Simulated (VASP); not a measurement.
# Ti in VASP: a series of runs, part 2 of 2

VASP 6.6.1. The steps go on from the part before.

### Step 3. Single point, r2SCAN (uniaxial strain along c: -1.0 %)

POSCAR

```
Ti
1.0
    3.2599192205      0.0000000000      0.0000000000
    0.0000000000      3.2599192205      0.0000000000
    0.0000000000      0.0000000000      3.2192718486
Ti
2
Direct
    0.0000000000      0.0000000000      0.0000000000
    0.5000000000      0.5000000000      0.5000000000
```

INCAR.step1

```
PREC = Accurate ; ENCUT = 520
ISMEAR = 0 ; SIGMA = 0.1
LREAL = False ; LASPH = True
NELM = 60 ; NBANDS = 19
GGA = PE ; ALGO = Normal
EDIFF = 1E-4 ; LWAVE = True
LCHARG = False
```

INCAR.step2

```
PREC = Accurate ; ENCUT = 520
EDIFF = 1E-7 ; ISMEAR = 0
SIGMA = 0.1 ; LREAL = False
LASPH = True ; NELM = 60
ALGO = Normal ; ISIF = 2
LWAVE = False ; LCHARG = False
METAGGA = R2SCAN ; LMIXTAU = True
NBANDS = 19 ; ISTART = 1
```

KPOINTS

```
regular mesh
0
Gamma
  16 16 16
```

Potentials or basis: VASP PAW PBE potentials, release 64 (Ti_sv).

Command:

```console
$ cat potpaw_PBE.64/Ti_sv/POTCAR > POTCAR
$ cp INCAR.step1 INCAR
$ mpirun -np 1 vasp_std > vasp.out
$ cp INCAR.step2 INCAR
$ mpirun -np 1 vasp_std > vasp.out
```

OUTCAR:

```text
PREC = Accurate
   ENCUT = 520
   EDIFF = 1E-7
   ISMEAR = 0
   LREAL = False
   LASPH = True
   NELM = 60
   ISIF = 2
   METAGGA = R2SCAN
   ISTART = 1

 ion  position               nearest neighbor table
   1  0.000  0.000  0.000-   2 2.81   2 2.81   2 2.81   2 2.81   2 2.81   2 2.81   2 2.81   2 2.81

   2  0.500  0.500  0.500-   1 2.81   1 2.81   1 2.81   1 2.81   1 2.81   1 2.81   1 2.81   1 2.81

  LATTYP: Found a simple tetragonal cell.
 ALAT       =     3.2599192205
 C/A-ratio  =     0.9875311720

  Lattice vectors:

 A1 = (   3.2599192205,   0.0000000000,   0.0000000000)
 A2 = (   0.0000000000,   3.2599192205,   0.0000000000)
 A3 = (   0.0000000000,   0.0000000000,   3.2192718486)

Analysis of symmetry for initial positions (statically):
=====================================================================
 Subroutine PRICEL returns following result:

  LATTYP: Found a body centered tetragonal cell.
 ALAT       =     3.2599192205
 C/A-ratio  =     0.9875311720

  Lattice vectors:

 A1 = (  -1.6299596103,  -1.6299596103,  -1.6096359243)
 A2 = (   1.6299596103,   1.6299596103,  -1.6096359243)
 A3 = (   1.6299596103,  -1.6299596103,   1.6096359243)

   2 primitive cells build up your supercell.

 Routine SETGRP: Setting up the symmetry group for a
 simple tetragonal supercell.

 Subroutine GETGRP returns: Found 16 space group operations
 (whereof 16 operations were pure point group operations)
 out of a pool of 16 trial point group operations.

The static configuration has the point symmetry D_4h.

Analysis of symmetry for dynamics (positions and initial velocities):
=====================================================================
 Subroutine PRICEL returns following result:

  LATTYP: Found a body centered tetragonal cell.
[... 128 lines left out ...]
   NUPDOWN=      -1.0000    fix difference up-down
   EMIN   =  10.00;   EMAX   =-10.00  energy-range for DOS
   EFERMI =   0.00;   METHOD = LEGACY
   ISMEAR =     0;   SIGMA  =   0.10  broadening in eV -4-tet -1-fermi 0-gaus
   EFERMI_NEDOS =   21; number of points for ismear=-14 and -15
   IALGO  =     38    algorithm
   IMIX   =      4    mixing-type and parameters
     AMIX     =   0.40;   BMIX     =  1.00
     AMIX_MAG =   1.60;   BMIX_MAG =  1.00
  volume/ion in A,a.u.               =      17.11       115.44
  Fermi-wavevector in a.u.,A,eV,Ry     =   1.454638  2.748866 28.789526  2.115970
  Thomas-Fermi vector in A             =   2.571765
   LORBIT       =      0    0 simple, 1 ext, 2 COOP (PROOUT), +10 PAW based schemes
   METAGGA = R2SCAN    functional components
   LHFCALC =     F    Hartree Fock is set to
   AEXX    =    0.0000 exact exchange contribution
   IVDW    =     0    specifies the selected vdW correction
   LEPSILON=     F    determine dielectric tensor
   LRPA    =     F    only Hartree local field effects (RPA)
 non-spin polarized calculation
 Gauss-broadening in eV      SIGMA  =   0.10
  energy-cutoff  :      520.00
  volume of cell :       34.21
 maximum number of plane-waves:       938
   NGX = 13   NGY = 13   NGZ = 11

 number of electron      24.0000005 magnetization

 Free energy of the ion-electron system (eV)
  ---------------------------------------------------
  ext. energy  EPLUGINS =         0.00000000
  ---------------------------------------------------
  free energy    TOTEN  =       -25.63736947 eV

  energy without entropy =      -25.61585369  energy(sigma->0) =      -25.62661158

 E-fermi :   8.2829     XC(G=0): -12.4775

 val. band max:        8.2811876667   @ k =   0.5000   0.0000   0.0000
 cond. band min:       8.2837181792   @ k =   0.4375   0.3750   0.1875
 fundamental gap:      0.0025305125
 Fermi energy:         8.2829060646

 k-point     1 :       0.0000    0.0000    0.0000
  band No.  band energies     occupation
      1     -50.5948      2.00000
      2     -50.3489      2.00000
      3     -25.8798      2.00000
      4     -25.8798      2.00000
      5     -25.8625      2.00000
      6     -25.3811      2.00000
[... 505 lines left out ...]
      6     -25.6121      2.00000
[... 11 lines left out ...]
     18      11.3974      0.00000
     19      12.1379      0.00000

 [... further k-points ...]

------------------------ aborting loop because EDIFF is reached ----------------------------------------

  FORCE on cell =-STRESS in cart. coord.  units (eV):
  Direction    XX          YY          ZZ          XY          YZ          ZX
  --------------------------------------------------------------------------------------
  -------------------------------------------------------------------------------------
  Total        0.2508701      0.2508701      0.1424439      0.0000000      0.0000000      0.0000000
  in kB       11.7486571     11.7486571      6.6708800      0.0000000      0.0000000      0.0000000
  external PRESSURE =      10.0560647 kB  Pullay stress =       0.0000000 kB

 VOLUME and BASIS-vectors are now :
 -----------------------------------------------------------------------------
  energy-cutoff  :      520.00
  volume of cell :       34.21
      direct lattice vectors                 reciprocal lattice vectors
     3.259919221  0.000000000  0.000000000     0.306756067  0.000000000  0.000000000
     0.000000000  3.259919221  0.000000000     0.000000000  0.306756067  0.000000000
     0.000000000  0.000000000  3.219271849     0.000000000  0.000000000  0.310629250

 POSITION                                       TOTAL-FORCE (eV/Angst)
 -----------------------------------------------------------------------------------
      0.00000      0.00000      0.00000         0.000000      0.000000     -0.000000
      1.62996      1.62996      1.60964        -0.000000     -0.000000      0.000000
 -----------------------------------------------------------------------------------
    total drift:                                0.000000      0.000000     -0.000000

  FREE ENERGIE OF THE ION-ELECTRON SYSTEM (eV)
  ---------------------------------------------------
  free  energy   TOTEN  =       -25.6373694684 eV

  energy  without entropy=      -25.6158536934  energy(sigma->0) =      -25.62661158
```

It took 7 min on 1 thread of AMD EPYC 9R45 (Zen 5), shared host; peak memory 0.28 GiB.

Results:

- Free energy: -25.6374 eV
- Pressure: 1.0 GPa
- Band gap on the k mesh: zero (bands 12 and 13 overlap by 1.80 eV)

Stress tensor (GPa, compression positive):
```
1.17 0.00 0.00
0.00 1.17 0.00
0.00 0.00 0.67
```

Caveat: the cell differs from its parent crystal (uniaxial strain along c: -1.0 %); the PAW data sets were made with another functional, which shifts forces and pressure a little.

### Step 4. Single point, r2SCAN (uniaxial strain along c: +3.0 %, then relaxed in part)

POSCAR

```
Ti
1.0
    3.1987172719      0.0000000000      0.0000000000
    0.0000000000      3.1987172719      0.0000000000
    0.0000000000      0.0000000000      3.3493434385
Ti
2
Direct
    0.0000000000      0.0000000000      0.0000000000
    0.5000000000      0.5000000000      0.5000000000
```

INCAR.step1

```
SYSTEM = Ti
  PREC = Accurate
  ENCUT = 520
  ISMEAR = 0
  SIGMA = 0.1
  LREAL = .False.
  LASPH = .True.
  NELM = 80
  NBANDS = 19
  GGA = PE
  ALGO = Normal
  EDIFF = 1E-4
  LWAVE = .True.
  LCHARG = .False.
```

INCAR.step2

```
SYSTEM = Ti
  PREC = Accurate
  ENCUT = 520
  EDIFF = 1E-7
  ISMEAR = 0
  SIGMA = 0.1
  LREAL = .False.
  LASPH = .True.
  NELM = 80
  ALGO = Normal
  ISIF = 2
  LWAVE = .False.
  LCHARG = .False.
  METAGGA = R2SCAN
  LMIXTAU = .True.
  NBANDS = 19
  ISTART = 1
```

KPOINTS

```
Automatic mesh
0
Gamma
  16 16 16
  0 0 0
```

Command:

```console
$ cat potpaw_PBE.64/Ti_sv/POTCAR > POTCAR
$ cp INCAR.step1 INCAR
$ mpirun -np 1 vasp_std > vasp.out
$ cp INCAR.step2 INCAR
$ mpirun -np 1 vasp_std > vasp.out
```

Run time: 9 min. Hardware: 1 thread of AMD EPYC 9R45 (Zen 5), shared host; peak memory 0.29 GiB.

Results (log left out):

| Quantity | Value |
| --- | --- |
| Free energy | -25.6425 eV |
| Pressure | 0.9 GPa |
| Band gap on the k mesh | zero (bands 12 and 13 overlap by 1.76 eV) |

Stress tensor (GPa, compression positive):
```
0.40 0.00 0.00
0.00 0.40 0.00
0.00 0.00 1.92
```

Levels at points of the mesh, in eV from the Fermi level:
| k point | band 9 | band 10 | band 11 | band 12 | band 13 | band 14 | band 15 | band 16 |
| --- | --- | --- | --- | --- | --- | --- | --- | --- |
| (0.00, 0.00, 0.00) | -6.37 | -2.38 | -2.26 | 1.04 | 1.04 | 1.40 | 2.73 | 3.15 |
| (0.50, 0.00, 0.00) | -2.82 | -2.82 | 0.05 | 0.05 | 1.18 | 1.18 | 1.52 | 1.52 |
| (0.50, 0.50, 0.00) | -2.62 | -2.62 | -0.64 | -0.64 | 1.23 | 1.23 | 3.23 | 3.23 |
| (0.00, 0.00, 0.50) | -3.07 | -3.07 | -0.09 | -0.09 | 1.56 | 1.56 | 1.56 | 1.56 |
| (0.50, 0.00, 0.50) | -2.62 | -2.62 | -0.20 | -0.20 | 0.89 | 0.89 | 2.76 | 2.76 |
| (0.50, 0.50, 0.50) | -0.79 | -0.79 | -0.63 | -0.63 | -0.63 | -0.63 | 3.30 | 3.30 |

Caveat: the cell differs from its parent crystal (uniaxial strain along c: +3.0 %, then relaxed in part); the PAW data sets were made with another functional, which shifts forces and pressure a little.

### Step 5. Single point, r2SCAN (uniaxial strain along c: +2.0 %, then relaxed in part)

POSCAR

```
Ti
1.0
    3.2157978412      0.0000000000      0.0000000000
    0.0000000000      3.2157978412      0.0000000000
    0.0000000000      0.0000000000      3.3168255410
Ti
2
Direct
    0.0000000000      0.0000000000      0.0000000000
    0.5000000000      0.5000000000      0.5000000000
```

INCAR.step1

```
SYSTEM = Ti
PREC = Accurate
ENCUT = 520
ISMEAR = 0
SIGMA = 0.1
LREAL = .FALSE.
LASPH = .TRUE.
NELM = 60
NBANDS = 19
GGA = PE
ALGO = Normal
EDIFF = 1E-4
LWAVE = .TRUE.
LCHARG = .FALSE.
```

INCAR.step2

```
SYSTEM = Ti
PREC = Accurate
ENCUT = 520
EDIFF = 1E-7
ISMEAR = 0
SIGMA = 0.1
LREAL = .FALSE.
LASPH = .TRUE.
NELM = 60
ALGO = Normal
ISIF = 2
LWAVE = .FALSE.
LCHARG = .TRUE.
METAGGA = R2SCAN
LMIXTAU = .TRUE.
LELF = .TRUE.
LVHAR = .TRUE.
NBANDS = 19
ISTART = 1
```

KPOINTS

```
Automatic mesh
0
G
  16 16 16
  0 0 0
```

Command:

```console
$ cat potpaw_PBE.64/Ti_sv/POTCAR > POTCAR
$ cp INCAR.step1 INCAR
$ mpirun -np 1 vasp_std > vasp.out
$ cp INCAR.step2 INCAR
$ mpirun -np 1 vasp_std > vasp.out
```

Wall time 8.2 min (1 thread of AMD EPYC 9R45 (Zen 5), shared host); peak memory 0.29 GiB.

The run converged. Its results:

* Free energy: -25.6399 eV
* Pressure: 0.8 GPa
* Band gap on the k mesh: zero (bands 12 and 13 overlap by 1.77 eV)

Stress tensor (GPa, compression positive):
```
0.41 0.00 0.00
0.00 0.41 0.00
0.00 0.00 1.47
```

Levels at points of the mesh, in eV from the Fermi level:
```csv
k point,band 9,band 10,band 11,band 12,band 13,band 14,band 15,band 16
"(0.00, 0.00, 0.00)",-6.37,-2.35,-2.28,1.08,1.08,1.32,2.81,3.09
"(0.50, 0.00, 0.00)",-2.84,-2.84,0.04,0.04,1.27,1.27,1.49,1.49
"(0.50, 0.50, 0.00)",-2.61,-2.61,-0.54,-0.54,1.15,1.15,3.15,3.15
"(0.00, 0.00, 0.50)",-3.01,-3.01,-0.05,-0.05,1.52,1.52,1.52,1.52
"(0.50, 0.00, 0.50)",-2.62,-2.62,-0.25,-0.25,0.93,0.93,2.84,2.84
"(0.50, 0.50, 0.50)",-0.75,-0.75,-0.64,-0.64,-0.64,-0.64,3.33,3.33
```

Caveat: the cell differs from its parent crystal (uniaxial strain along c: +2.0 %, then relaxed in part); the PAW data sets were made with another functional, which shifts forces and pressure a little.

### Step 6. Summary

```tsv
cell	k mesh	gap on the mesh (eV)	pressure (GPa)
a = 3.252, b = 3.252, c = 2.816 Å, angles 125.3, 54.7, 90.0°, 1 atom, atomic positions A	11 × 11 × 21	none	0.4
a = 3.260, b = 3.260, c = 3.219 Å, 2 atoms, atomic positions B	16 × 16 × 16	none	1.0
a = 3.199, b = 3.199, c = 3.349 Å, 2 atoms, atomic positions B	16 × 16 × 16	none	0.9
a = 3.216, b = 3.216, c = 3.317 Å, 2 atoms, atomic positions B	16 × 16 × 16	none	0.8
```

Alike in all rows: task single point; level r2SCAN; potentials or basis VASP PAW PBE potentials, release 64 (Ti_sv); no spin polarisation; cutoff (eV) 520; smearing gaussian 0.1 eV.

Caveats: the PAW data sets were made with another functional, which shifts forces and pressure a little.

Total energies depend on the potentials used, so only differences within one code and one set of settings carry meaning.
